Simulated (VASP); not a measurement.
# Pb in VASP: single point with PBE

Aim: the single point of Pb with PBE.

Program: VASP 6.6.1. These are calculated values, not measurements. Logs are shortened: lines on timing, memory, paths and dates and some standing lists are left out, and cuts for length are marked.

### 1 The cell of the first run

The cell holds a sublattice, 1 atom: a = 4.363 Å, b = 4.363 Å, c = 5.524 Å, α = 90.00°, β = 90.00°, γ = 120.00°.

### 2 Single point, PBE

Input file INCAR:

```
ALGO = Normal ; EDIFF = 1E-6
ENCUT = 400 ; GGA = PE
GGA_COMPAT = False ; ISIF = 2
ISMEAR = 0 ; LASPH = True
LCHARG = False ; LREAL = False
LWAVE = False ; NBANDS = 13
NELM = 120 ; PREC = Accurate
SIGMA = 0.1
```

Input file KPOINTS:

```
k-points
0
Gamma
  9 9 6
```

Input file POSCAR:

```
Pb
1.0
    4.3626121243      0.0000000000      0.0000000000
   -2.1813060621      3.7781329265      0.0000000000
    0.0000000000      0.0000000000      5.5242240900
Pb
1
Direct
    0.6666666700      0.3333333300      0.5000000000
```

Potentials or basis: VASP PAW PBE potentials, release 64 (Pb_d).

Started as:

```
cat potpaw_PBE.64/Pb_d/POTCAR > POTCAR
mpirun -np 1 vasp_std > vasp.out
```

OUTCAR:

```text
EDIFF = 1E-6
   ENCUT = 400
   GGA = PE
   ISIF = 2
   ISMEAR = 0
   LASPH = True
   LREAL = False
   NELM = 120
   PREC = Accurate

 ion  position               nearest neighbor table
   1  0.667  0.333  0.500-

  LATTYP: Found a hexagonal cell.
 ALAT       =     4.3626121243
 C/A-ratio  =     1.2662652403

  Lattice vectors:

 A1 = (   4.3626121243,   0.0000000000,   0.0000000000)
 A2 = (  -2.1813060621,   3.7781329265,   0.0000000000)
 A3 = (   0.0000000000,   0.0000000000,   5.5242240900)

Analysis of symmetry for initial positions (statically):
=====================================================================
 Subroutine PRICEL returns:
 Original cell was already a primitive cell.

 Routine SETGRP: Setting up the symmetry group for a
 hexagonal supercell.

 Subroutine GETGRP returns: Found 24 space group operations
 (whereof 12 operations were pure point group operations)
 out of a pool of 24 trial point group operations.

The static configuration has the point symmetry D_3h.
 The point group associated with its full space group is D_6h.

Analysis of symmetry for dynamics (positions and initial velocities):
=====================================================================
 Subroutine PRICEL returns:
 Original cell was already a primitive cell.

 Routine SETGRP: Setting up the symmetry group for a
 hexagonal supercell.

 Subroutine GETGRP returns: Found 24 space group operations
 (whereof 12 operations were pure point group operations)
 out of a pool of 24 trial point group operations.

The dynamic configuration has the point symmetry D_3h.
 The point group associated with its full space group is D_6h.

 Subroutine INISYM returns: Found 24 space group operations
 (whereof 12 operations are pure point group operations),
 and found     1 'primitive' translations

----------------------------------------------------------------------------------------

                                     Primitive cell

  volume of cell :      91.0532

  direct lattice vectors                    reciprocal lattice vectors
     4.362612124  0.000000000  0.000000000     0.229220470  0.132340500  0.000000000
    -2.181306062  3.778132927  0.000000000     0.000000000  0.264681000  0.000000000
     0.000000000  0.000000000  5.524224090     0.000000000  0.000000000  0.181020897

  length of vectors
     4.362612124  4.362612124  5.524224090     0.264681000  0.264681000  0.181020897

  position of ions in fractional coordinates (direct lattice)
     0.666666670  0.333333330  0.500000000

  ion indices of the primitive-cell ions
   primitive index   ion index
                 1           1

----------------------------------------------------------------------------------------

 KPOINTS: k-points

Automatic generation of k-mesh.
 Grid dimensions read from file:
 generate k-points for:    9    9    6

 Generating k-lattice:

  Cartesian coordinates                     Fractional coordinates (reciprocal lattice)
     0.025468941  0.014704500  0.000000000     0.111111111  0.000000000  0.000000000
     0.000000000  0.029409000  0.000000000     0.000000000  0.111111111  0.000000000
     0.000000000  0.000000000  0.030170149     0.000000000  0.000000000  0.166666667

  Length of vectors
     0.029409000  0.029409000  0.030170149

  Shift w.r.t. Gamma in fractional coordinates (k-lattice)
     0.000000000  0.000000000  0.000000000

 Subroutine IBZKPT returns following result:
 ===========================================

 Found     48 irreducible k-points:

 Following reciprocal coordinates:
            Coordinates               Weight
  0.000000  0.000000  0.000000      1.000000
  0.111111  0.000000  0.000000      6.000000
  0.222222  0.000000  0.000000      6.000000
  0.333333  0.000000  0.000000      6.000000
  0.444444  0.000000  0.000000      6.000000
  0.111111  0.111111  0.000000      6.000000
[... 16 lines left out ...]
  0.333333  0.222222  0.166667     24.000000
  0.333333  0.333333  0.166667      4.000000
 [... further k-points ...]
   k-points           NKPTS =     48   k-points in BZ     NKDIM =     48   number of bands    NBANDS=     13
   number of dos      NEDOS =    301   number of ions     NIONS =      1
   total plane-waves  NPLWV =  28224
   dimension x,y,z NGX =    28 NGY =   28 NGZ =   36
   dimension x,y,z NGXF=    56 NGYF=   56 NGZF=   72
   ions per type =               1
   NGX,Y,Z   is equivalent  to a cutoff of  10.67, 10.67, 10.83 a.u.
   NGXF,Y,Z  is equivalent  to a cutoff of  21.34, 21.34, 21.67 a.u.
 SYSTEM =  unknown system
   PREC   = accura    normal or accurate (medium, high low for compatibility)
   ISTART =      0    job   : 0-new  1-cont  2-samecut
   ICHARG =      2    charge: 1-file 2-atom 10-const
   ISPIN  =      1    spin polarized calculation?
   LNONCOLLINEAR =      F non collinear calculations
   LSORBIT =      F    spin-orbit coupling
   LASPH  =      T    aspherical Exc in radial PAW
   ENCUT  =  400.0 eV  29.40 Ry    5.42 a.u.   7.11  7.11  9.01*2*pi/ulx,y,z
   NELM   =    120;   NELMIN=  2; NELMDL= -5     # of ELM steps
   EDIFF  = 0.1E-05   stopping-criterion for ELM
   LREAL  =      F    real-space projection
   EDIFFG = 0.1E-04   stopping-criterion for IOM
   NSW    =      0    number of steps for IOM
   IBRION =     -1    ionic relax: 0-MD 1-quasi-New 2-CG
   NFREE  =      0    steps in history (QN), initial steepest desc. (CG)
   ISIF   =      2    stress and relaxation
   ISYM   =      2    0-nonsym 1-usesym 2-fastsym
   POTIM  = 0.5000    time-step for ionic-motion
   TEBEG  =    0.0;   TEEND  =   0.0 temperature during run
   PSTRESS=    0.0 pullay stress
   NELECT =      14.0000    total number of electrons
   NUPDOWN=      -1.0000    fix difference up-down
   EMIN   =  10.00;   EMAX   =-10.00  energy-range for DOS
   EFERMI =   0.00;   METHOD = LEGACY
   ISMEAR =     0;   SIGMA  =   0.10  broadening in eV -4-tet -1-fermi 0-gaus
   EFERMI_NEDOS =   21; number of points for ismear=-14 and -15
   IALGO  =     38    algorithm
   IMIX   =      4    mixing-type and parameters
     AMIX     =   0.40;   BMIX     =  1.00
     AMIX_MAG =   1.60;   BMIX_MAG =  1.00
  volume/ion in A,a.u.               =      91.05       614.46
  Fermi-wavevector in a.u.,A,eV,Ry     =   0.877039  1.657364 10.465577  0.769198
  Thomas-Fermi vector in A             =   1.996933
   LORBIT       =      0    0 simple, 1 ext, 2 COOP (PROOUT), +10 PAW based schemes
   GGA     = PE    functional components
   LHFCALC =     F    Hartree Fock is set to
   AEXX    =    0.0000 exact exchange contribution
   IVDW    =     0    specifies the selected vdW correction
   LEPSILON=     F    determine dielectric tensor
   LRPA    =     F    only Hartree local field effects (RPA)
 non-spin polarized calculation
 Gauss-broadening in eV      SIGMA  =   0.10
  energy-cutoff  :      400.00
  volume of cell :       91.05
 maximum number of plane-waves:      1677
   NGX = 15   NGY = 15   NGZ = 19

 number of electron      14.0000002 magnetization

 Free energy of the ion-electron system (eV)
  ---------------------------------------------------
  ext. energy  EPLUGINS =         0.00000000
  ---------------------------------------------------
  free energy    TOTEN  =        -2.02794836 eV

  energy without entropy =       -2.01919567  energy(sigma->0) =       -2.02357201

 E-fermi :  -0.0355     XC(G=0):  -5.7533

 val. band max:       -0.1853200315   @ k =   0.2222   0.1111   0.1667
 cond. band min:      -0.0271807032   @ k =   0.1111   0.1111   0.1667
 fundamental gap:      0.1581393283
 Fermi energy:        -0.0355147754

 k-point     1 :       0.0000    0.0000    0.0000
  band No.  band energies     occupation
      1     -17.5296      2.00000
      2     -17.4777      2.00000
      3     -17.4777      2.00000
      4     -17.3841      2.00000
      5     -17.3841      2.00000
      6      -8.7429      2.00000
      7       0.1036      0.04918
      8       2.6143      0.00000
      9       2.7949      0.00000
     10       2.7949      0.00000
     11       5.8929      0.00000
     12       8.5761      0.00000
     13       8.5761      0.00000

 k-point     2 :       0.1111    0.0000    0.0000
  band No.  band energies     occupation
      1     -17.5279      2.00000
      2     -17.4789      2.00000
      3     -17.4780      2.00000
      4     -17.3842      2.00000
      5     -17.3809      2.00000
      6      -8.6745      2.00000
      7       0.1983      0.00095
      8       1.7132      0.00000
      9       2.6300      0.00000
     10       3.0923      0.00000
     11       6.5170      0.00000
     12       7.5925      0.00000
     13       8.9589      0.00000

 k-point     3 :       0.2222    0.0000    0.0000
  band No.  band energies     occupation
      1     -17.5240      2.00000
      2     -17.4821      2.00000
      3     -17.4788      2.00000
      4     -17.3844      2.00000
      5     -17.3729      2.00000
      6      -8.4885      2.00000
      7       0.4210      0.00000
      8       0.4615      0.00000
      9       2.2678      0.00000
     10       3.4693      0.00000
     11       6.2005      0.00000
     12       8.0550      0.00000
     13       8.4741      0.00000

 k-point     4 :       0.3333    0.0000    0.0000
  band No.  band energies     occupation
      1     -17.5197      2.00000
      2     -17.4856      2.00000
      3     -17.4797      2.00000
      4     -17.3845      2.00000
      5     -17.3638      2.00000
      6      -8.2495      2.00000
      7      -0.6689      2.00000
      8       0.8170      0.00000
      9       1.9217      0.00000
     10       3.9984      0.00000
     11       5.7028      0.00000
     12       6.9023      0.00000
     13       7.7469      0.00000

 k-point     5 :       0.4444    0.0000    0.0000
  band No.  band energies     occupation
      1     -17.5170      2.00000
      2     -17.4879      2.00000
      3     -17.4803      2.00000
      4     -17.3845      2.00000
      5     -17.3579      2.00000
      6      -8.0727      2.00000
      7      -1.2944      2.00000
      8       1.0992      0.00000
      9       1.7219      0.00000
     10       4.4750      0.00000
     11       5.7201      0.00000
     12       6.1980      0.00000
     13       6.5096      0.00000
[... 257 lines left out ...]
 k-point    22 :       0.2222    0.2222    0.1667
  band No.  band energies     occupation
      1     -17.5171      2.00000
      2     -17.4859      2.00000
      3     -17.4815      2.00000
      4     -17.3804      2.00000
      5     -17.3644      2.00000
      6      -8.1266      2.00000
      7      -0.6639      2.00000
      8       0.6917      0.00000
      9       0.8311      0.00000
     10       4.8405      0.00000
     11       6.3961      0.00000
     12       6.8710      0.00000
     13       7.9941      0.00000

 k-point    23 :       0.3333    0.2222    0.1667
  band No.  band energies     occupation
      1     -17.5147      2.00000
      2     -17.4867      2.00000
      3     -17.4829      2.00000
      4     -17.3771      2.00000
      5     -17.3634      2.00000
      6      -7.9885      2.00000
      7      -0.9252      2.00000
      8       0.2931      0.00000
      9       0.9585      0.00000
     10       5.1172      0.00000
     11       6.0013      0.00000
     12       6.6952      0.00000
     13       7.9453      0.00000

 k-point    24 :       0.3333    0.3333    0.1667
  band No.  band energies     occupation
      1     -17.5137      2.00000
      2     -17.4852      2.00000
      3     -17.4852      2.00000
      4     -17.3696      2.00000
      5     -17.3696      2.00000
      6      -7.9402      2.00000
      7      -0.5011      2.00000
      8      -0.5011      2.00000
      9       1.0561      0.00000
     10       5.6062      0.00000
     11       5.6062      0.00000
     12       6.4662      0.00000
     13       8.3478      0.00000

 [... further k-points ...]

------------------------ aborting loop because EDIFF is reached ----------------------------------------

  FORCE on cell =-STRESS in cart. coord.  units (eV):
  Direction    XX          YY          ZZ          XY          YZ          ZX
  --------------------------------------------------------------------------------------
  -------------------------------------------------------------------------------------
  Total       -2.6218870     -2.6218870     -0.6155225     -0.0000000      0.0000000     -0.0000000
  in kB      -46.1348841    -46.1348841    -10.8307712     -0.0000000      0.0000000     -0.0000000
  external PRESSURE =     -34.3668464 kB  Pullay stress =       0.0000000 kB

 VOLUME and BASIS-vectors are now :
 -----------------------------------------------------------------------------
  energy-cutoff  :      400.00
  volume of cell :       91.05
      direct lattice vectors                 reciprocal lattice vectors
     4.362612124  0.000000000  0.000000000     0.229220470  0.132340500  0.000000000
    -2.181306062  3.778132927  0.000000000     0.000000000  0.264681000  0.000000000
     0.000000000  0.000000000  5.524224090     0.000000000  0.000000000  0.181020897

 POSITION                                       TOTAL-FORCE (eV/Angst)
 -----------------------------------------------------------------------------------
      2.18131      1.25938      2.76211        -0.000000      0.000000      0.000000
 -----------------------------------------------------------------------------------
    total drift:                               -0.000009      0.000005     -0.000000

  FREE ENERGIE OF THE ION-ELECTRON SYSTEM (eV)
  ---------------------------------------------------
  free  energy   TOTEN  =        -2.0279483551 eV

  energy  without entropy=       -2.0191956711  energy(sigma->0) =       -2.02357201
```

Run time: 57 s. Hardware: 1 thread of Intel Xeon 8259CL, shared host; peak memory 0.18 GiB.

What came out:

```yaml
Free_energy: -2.0279 eV
Pressure: -3.4 GPa
Band_gap_on_the_k_mesh: zero (bands 7 and 8 overlap by 0.96 eV)
```

Stress tensor (GPa, compression positive):
```
-4.61  0.00  0.00
 0.00 -4.61  0.00
 0.00  0.00 -1.08
```

Levels at points of the mesh, in eV from the Fermi level:
```
           k point  band 5  band 6  band 7  band 8  band 9  band 10
(0.00, 0.00, 0.00)  -17.35   -8.71    0.14    2.65    2.83     2.83
(0.00, 0.00, 0.50)  -17.35   -8.65   -1.04    2.91    2.91     5.38
```

Caveat: spin-orbit coupling is left out, which moves the levels of the heavy elements.

The gap in the log of VASP goes by the Fermi energy; the results here count the filled bands.